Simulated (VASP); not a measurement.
# K2MnMoO6 (Fm-3m) in VASP: single point with r2SCAN

Aim: the single point of K2MnMoO6 with r2SCAN.

All numbers are computed with VASP 6.6.1; they aren't measurements. Logs are shortened: lines on timing, memory, paths and dates and some standing lists are left out, and cuts for length are marked.

## Step 1: The cell of the first run

Symmetry: Fm-3m, No. 225, cubic system. Conventional cell: a = 8.252 Å, b = 8.252 Å, c = 8.252 Å, α = 90.00°, β = 90.00°, γ = 90.00°. Within 2.6 Å of O (site symmetry 4mm) lie 1 Mo at 1.95 Å and 1 Mn at 2.18 Å. K (site symmetry -43m) has 12 O at 2.92 Å and 4 Mo at 3.57 Å and 4 Mn at 3.57 Å within 3.8 Å. Mo (site symmetry m-3m) has 6 O at 1.95 Å within 2.6 Å. Mn (site symmetry m-3m) has 6 O at 2.18 Å within 2.9 Å.

## Step 2: Single point, r2SCAN

The input, POSCAR:

```
K2MnMoO6
1.0
    0.0000000000      4.1261220000      4.1261220000
    4.1261220000      0.0000000000      4.1261220000
    4.1261220000      4.1261220000      0.0000000000
O K Mo Mn
6 2 1 1
Direct
    0.7360000000      0.2640000000      0.2640000000
    0.2640000000      0.7360000000      0.2640000000
    0.2640000000      0.7360000000      0.7360000000
    0.7360000000      0.2640000000      0.7360000000
    0.2640000000      0.2640000000      0.7360000000
    0.7360000000      0.7360000000      0.2640000000
    0.2500000000      0.2500000000      0.2500000000
    0.7500000000      0.7500000000      0.7500000000
    0.5000000000      0.5000000000      0.5000000000
    0.0000000000      0.0000000000      0.0000000000
```

The input, INCAR.step1:

```
  PREC = Accurate
  ENCUT = 520
  ISMEAR = -1
  SIGMA = 0.1
  LREAL = False
  LASPH = True
  NELM = 60
  NBANDS = 52
  GGA = PE
  ALGO = Normal
  EDIFF = 1E-4
  LWAVE = True
  LCHARG = False
```

The input, INCAR.step2:

```
  PREC = Accurate
  ENCUT = 520
  EDIFF = 1E-6
  ISMEAR = -1
  SIGMA = 0.1
  LREAL = False
  LASPH = True
  NELM = 60
  ALGO = Normal
  ISIF = 2
  LWAVE = False
  LCHARG = True
  METAGGA = R2SCAN
  LMIXTAU = True
  LELF = True
  LVHAR = True
  NBANDS = 52
  ISTART = 1
```

The input, KPOINTS:

```
regular mesh
0
Gamma
  7 7 7
```

Potentials or basis: VASP PAW PBE potentials, release 64 (O, K_sv, Mo_sv, Mn_pv).

Run with:

```console
$ cat potpaw_PBE.64/O/POTCAR potpaw_PBE.64/K_sv/POTCAR potpaw_PBE.64/Mo_sv/POTCAR potpaw_PBE.64/Mn_pv/POTCAR > POTCAR
$ cp INCAR.step1 INCAR
$ mpirun -np 1 vasp_std > vasp.out
$ cp INCAR.step2 INCAR
$ mpirun -np 1 vasp_std > vasp.out
```

OUTCAR:

```text
PREC = Accurate
   ENCUT = 520
   EDIFF = 1E-6
   ISMEAR = -1
   LREAL = False
   LASPH = True
   NELM = 60
   ISIF = 2
   METAGGA = R2SCAN
   ISTART = 1

 ion  position               nearest neighbor table
   1  0.736  0.264  0.264-   9 1.95  10 2.18
   2  0.264  0.736  0.264-   9 1.95  10 2.18
   3  0.264  0.736  0.736-   9 1.95  10 2.18
   4  0.736  0.264  0.736-   9 1.95  10 2.18
   5  0.264  0.264  0.736-   9 1.95  10 2.18
   6  0.736  0.736  0.264-   9 1.95  10 2.18
   7  0.250  0.250  0.250-   9 3.57   9 3.57   9 3.57   9 3.57
   8  0.750  0.750  0.750-   9 3.57   9 3.57   9 3.57   9 3.57
   9  0.500  0.500  0.500-   1 1.95   2 1.95   3 1.95   4 1.95   5 1.95   6 1.95   7 3.57   8 3.57
                             7 3.57   7 3.57   7 3.57   8 3.57   8 3.57   8 3.57
  10  0.000  0.000  0.000-   1 2.18   2 2.18   3 2.18   4 2.18   5 2.18   6 2.18

  LATTYP: Found a face centered cubic cell.
 ALAT       =     8.2522440000

  Lattice vectors:

 A1 = (   0.0000000000,   4.1261220000,   4.1261220000)
 A2 = (   4.1261220000,   0.0000000000,   4.1261220000)
 A3 = (   4.1261220000,   4.1261220000,   0.0000000000)

Analysis of symmetry for initial positions (statically):
=====================================================================
 Subroutine PRICEL returns:
 Original cell was already a primitive cell.

 Routine SETGRP: Setting up the symmetry group for a
 face centered cubic supercell.

 Subroutine GETGRP returns: Found 48 space group operations
 (whereof 48 operations were pure point group operations)
 out of a pool of 48 trial point group operations.

The static configuration has the point symmetry O_h .

Analysis of symmetry for dynamics (positions and initial velocities):
=====================================================================
 Subroutine PRICEL returns:
 Original cell was already a primitive cell.

 Routine SETGRP: Setting up the symmetry group for a
 face centered cubic supercell.

 Subroutine GETGRP returns: Found 48 space group operations
 (whereof 48 operations were pure point group operations)
 out of a pool of 48 trial point group operations.

The dynamic configuration has the point symmetry O_h .

 Subroutine INISYM returns: Found 48 space group operations
 (whereof 48 operations are pure point group operations),
 and found     1 'primitive' translations

----------------------------------------------------------------------------------------

                                     Primitive cell

  volume of cell :     140.4935

  direct lattice vectors                    reciprocal lattice vectors
     0.000000000  4.126122000  4.126122000    -0.121179160  0.121179160  0.121179160
     4.126122000  0.000000000  4.126122000     0.121179160 -0.121179160  0.121179160
     4.126122000  4.126122000  0.000000000     0.121179160  0.121179160 -0.121179160

  length of vectors
     5.835217692  5.835217692  5.835217692     0.209888463  0.209888463  0.209888463

  position of ions in fractional coordinates (direct lattice)
     0.736000000  0.264000000  0.264000000
     0.264000000  0.736000000  0.264000000
     0.264000000  0.736000000  0.736000000
     0.736000000  0.264000000  0.736000000
     0.264000000  0.264000000  0.736000000
     0.736000000  0.736000000  0.264000000
     0.250000000  0.250000000  0.250000000
     0.750000000  0.750000000  0.750000000
     0.500000000  0.500000000  0.500000000
     0.000000000  0.000000000  0.000000000

  ion indices of the primitive-cell ions
   primitive index   ion index
                 1           1
                 2           2
                 3           3
                 4           4
                 5           5
                 6           6
                 7           7
                 8           8
                 9           9
                10          10

----------------------------------------------------------------------------------------

 KPOINTS: regular mesh

Automatic generation of k-mesh.
 Grid dimensions read from file:
 generate k-points for:    7    7    7

 Generating k-lattice:

  Cartesian coordinates                     Fractional coordinates (reciprocal lattice)
    -0.017311309  0.017311309  0.017311309     0.142857143  0.000000000  0.000000000
     0.017311309 -0.017311309  0.017311309     0.000000000  0.142857143  0.000000000
     0.017311309  0.017311309 -0.017311309     0.000000000  0.000000000  0.142857143

  Length of vectors
     0.029984066  0.029984066  0.029984066

  Shift w.r.t. Gamma in fractional coordinates (k-lattice)
     0.000000000  0.000000000  0.000000000

 Subroutine IBZKPT returns following result:
 ===========================================

 Found     20 irreducible k-points:

 Following reciprocal coordinates:
            Coordinates               Weight
  0.000000  0.000000  0.000000      1.000000
  0.142857  0.000000  0.000000      8.000000
  0.285714  0.000000  0.000000      8.000000
  0.428571  0.000000  0.000000      8.000000
  0.142857  0.142857  0.000000      6.000000
  0.285714  0.142857  0.000000     24.000000
[... 12 lines left out ...]
 -0.428571  0.428571  0.142857     24.000000
 -0.285714  0.428571  0.142857     24.000000
   k-points           NKPTS =     20   k-points in BZ     NKDIM =     20   number of bands    NBANDS=     52
   number of dos      NEDOS =    301   number of ions     NIONS =     10
   total plane-waves  NPLWV = 110592
   dimension x,y,z NGX =    48 NGY =   48 NGZ =   48
   dimension x,y,z NGXF=    96 NGYF=   96 NGZF=   96
   ions per type =               6   2   1   1
   NGX,Y,Z   is equivalent  to a cutoff of  13.68, 13.68, 13.68 a.u.
   NGXF,Y,Z  is equivalent  to a cutoff of  27.35, 27.35, 27.35 a.u.
 SYSTEM =  unknown system
   PREC   = accura    normal or accurate (medium, high low for compatibility)
   ISTART =      1    job   : 0-new  1-cont  2-samecut
   ICHARG =      0    charge: 1-file 2-atom 10-const
   ISPIN  =      1    spin polarized calculation?
   LNONCOLLINEAR =      F non collinear calculations
   LSORBIT =      F    spin-orbit coupling
   LASPH  =      T    aspherical Exc in radial PAW
   ENCUT  =  520.0 eV  38.22 Ry    6.18 a.u.  10.85 10.85 10.85*2*pi/ulx,y,z
   NELM   =     60;   NELMIN=  2; NELMDL=  0     # of ELM steps
   EDIFF  = 0.1E-05   stopping-criterion for ELM
   LREAL  =      F    real-space projection
   EDIFFG = 0.1E-04   stopping-criterion for IOM
   NSW    =      0    number of steps for IOM
   IBRION =     -1    ionic relax: 0-MD 1-quasi-New 2-CG
   NFREE  =      0    steps in history (QN), initial steepest desc. (CG)
   ISIF   =      2    stress and relaxation
   ISYM   =      2    0-nonsym 1-usesym 2-fastsym
   POTIM  = 0.5000    time-step for ionic-motion
   TEBEG  =    0.0;   TEEND  =   0.0 temperature during run
   PSTRESS=    0.0 pullay stress
   NELECT =      81.0000    total number of electrons
   NUPDOWN=      -1.0000    fix difference up-down
   EMIN   =  10.00;   EMAX   =-10.00  energy-range for DOS
   EFERMI =   0.00;   METHOD = LEGACY
   ISMEAR =    -1;   SIGMA  =   0.10  broadening in eV -4-tet -1-fermi 0-gaus
   EFERMI_NEDOS =   21; number of points for ismear=-14 and -15
   IALGO  =     38    algorithm
   IMIX   =      4    mixing-type and parameters
     AMIX     =   0.40;   BMIX     =  1.00
     AMIX_MAG =   1.60;   BMIX_MAG =  1.00
  volume/ion in A,a.u.               =      14.05        94.81
  Fermi-wavevector in a.u.,A,eV,Ry     =   1.362546  2.574838 25.259638  1.856531
  Thomas-Fermi vector in A             =   2.489026
   LORBIT       =      0    0 simple, 1 ext, 2 COOP (PROOUT), +10 PAW based schemes
   METAGGA = R2SCAN    functional components
   LHFCALC =     F    Hartree Fock is set to
   AEXX    =    0.0000 exact exchange contribution
   IVDW    =     0    specifies the selected vdW correction
   LEPSILON=     F    determine dielectric tensor
   LRPA    =     F    only Hartree local field effects (RPA)
 non-spin polarized calculation
  energy-cutoff  :      520.00
  volume of cell :      140.49
 maximum number of plane-waves:      3812
 NGX is ok and might be reduce to    48
   NGX = 21   NGY = 21   NGZ = 21

 number of electron      81.0000010 magnetization

 Free energy of the ion-electron system (eV)
  ---------------------------------------------------
  ext. energy  EPLUGINS =         0.00000000
  ---------------------------------------------------
  free energy    TOTEN  =      -104.80849807 eV

  energy without entropy =     -104.53218014  energy(sigma->0) =     -104.67033911

 E-fermi :   1.3523     XC(G=0): -10.7561

 val. band max:        1.3260497437   @ k =   0.4286   0.0000   0.0000
 cond. band min:       1.3854261669   @ k =  -0.4286   0.1429   0.0000
 fundamental gap:      0.0593764232
 Fermi energy:         1.3522764621

 k-point     1 :       0.0000    0.0000    0.0000
  band No.  band energies     occupation
      1     -62.7764      2.00000
      2     -48.9493      2.00000
      3     -48.9489      2.00000
      4     -48.9489      2.00000
      5     -36.0804      2.00000
      6     -36.0804      2.00000
[... 44 lines left out ...]
     51       9.9913      0.00000
     52       9.9913      0.00000

 k-point     2 :       0.1429    0.0000    0.0000
  band No.  band energies     occupation
      1     -62.7764      2.00000
      2     -48.9493      2.00000
      3     -48.9489      2.00000
      4     -48.9489      2.00000
      5     -36.0805      2.00000
      6     -36.0804      2.00000
[... 44 lines left out ...]
     51      10.1578      0.00000
     52      10.1578      0.00000

 k-point     3 :       0.2857    0.0000    0.0000
  band No.  band energies     occupation
      1     -62.7764      2.00000
      2     -48.9493      2.00000
      3     -48.9489      2.00000
      4     -48.9489      2.00000
      5     -36.0806      2.00000
      6     -36.0804      2.00000
[... 44 lines left out ...]
     51      10.6184      0.00000
     52      10.6709      0.00000
[... 826 lines left out ...]
 k-point    19 :      -0.4286    0.4286    0.1429
  band No.  band energies     occupation
      1     -62.7764      2.00000
      2     -48.9493      2.00000
      3     -48.9489      2.00000
      4     -48.9489      2.00000
      5     -36.0806      2.00000
      6     -36.0805      2.00000
[... 44 lines left out ...]
     51      11.2852      0.00000
     52      11.4357      0.00000

 k-point    20 :      -0.2857    0.4286    0.1429
  band No.  band energies     occupation
      1     -62.7764      2.00000
      2     -48.9493      2.00000
      3     -48.9489      2.00000
      4     -48.9489      2.00000
      5     -36.0806      2.00000
      6     -36.0806      2.00000
[... 44 lines left out ...]
     51      11.0822      0.00000
     52      11.4606      0.00000

------------------------ aborting loop because EDIFF is reached ----------------------------------------

  FORCE on cell =-STRESS in cart. coord.  units (eV):
  Direction    XX          YY          ZZ          XY          YZ          ZX
  --------------------------------------------------------------------------------------
  -------------------------------------------------------------------------------------
  Total      -16.6379088    -16.6379088    -16.6379088     -0.0000000      0.0000000      0.0000000
  in kB     -189.7374812   -189.7374812   -189.7374812     -0.0000000      0.0000000      0.0000000
  external PRESSURE =    -189.7374812 kB  Pullay stress =       0.0000000 kB

 VOLUME and BASIS-vectors are now :
 -----------------------------------------------------------------------------
  energy-cutoff  :      520.00
  volume of cell :      140.49
      direct lattice vectors                 reciprocal lattice vectors
     0.000000000  4.126122000  4.126122000    -0.121179160  0.121179160  0.121179160
     4.126122000  0.000000000  4.126122000     0.121179160 -0.121179160  0.121179160
     4.126122000  4.126122000  0.000000000     0.121179160  0.121179160 -0.121179160

 POSITION                                       TOTAL-FORCE (eV/Angst)
 -----------------------------------------------------------------------------------
      2.17859      4.12612      4.12612        -1.356922      0.000000     -0.000000
      4.12612      2.17859      4.12612         0.000000     -1.356922     -0.000000
      6.07365      4.12612      4.12612         1.356922      0.000000     -0.000000
      4.12612      6.07365      4.12612         0.000000      1.356922     -0.000000
      4.12612      4.12612      2.17859         0.000000      0.000000     -1.356922
      4.12612      4.12612      6.07365         0.000000      0.000000      1.356922
      2.06306      2.06306      2.06306         0.000000      0.000000     -0.000000
      6.18918      6.18918      6.18918         0.000000      0.000000     -0.000000
      4.12612      4.12612      4.12612         0.000000      0.000000     -0.000000
      0.00000      0.00000      0.00000         0.000000      0.000000     -0.000000
 -----------------------------------------------------------------------------------
    total drift:                                0.000000      0.000000     -0.000000

  FREE ENERGIE OF THE ION-ELECTRON SYSTEM (eV)
  ---------------------------------------------------
  free  energy   TOTEN  =      -104.8084980738 eV

  energy  without entropy=     -104.5321801428  energy(sigma->0) =     -104.67033911
```

It took 18 min on 1 thread of Intel Xeon Platinum 8259CL at 2.50GHz (Skylake/Cascade Lake), shared host; peak memory 0.45 GiB.

What came out:

| Item | Value |
| --- | --- |
| Free energy | -104.8085 eV |
| Pressure | -19.0 GPa |
| Largest force | 1.357 eV/Å |
| Band gap on the k mesh | zero (an odd number of electrons rules out a gap without spin polarisation) |

Forces in eV/Å, atoms in the order of the input:
```
O   -1.357  0.000  0.000
O    0.000 -1.357  0.000
O    1.357  0.000  0.000
O    0.000  1.357  0.000
O    0.000  0.000 -1.357
O    0.000  0.000  1.357
K    0.000  0.000  0.000
K    0.000  0.000  0.000
Mo   0.000  0.000  0.000
Mn   0.000  0.000  0.000
```

Caveat: the cell stands under tension; the PAW data sets were made with another functional, which shifts forces and pressure a little; an odd number of electrons without spin polarisation forces a metal; a magnetic or distorted state may lie lower; the run has no spin polarisation; semilocal functionals often make such compounds metallic where correlation or magnetic order opens a gap, which also shifts bond lengths. Spin polarisation is off, so any magnetic state and its effect on volume and gap are missing.
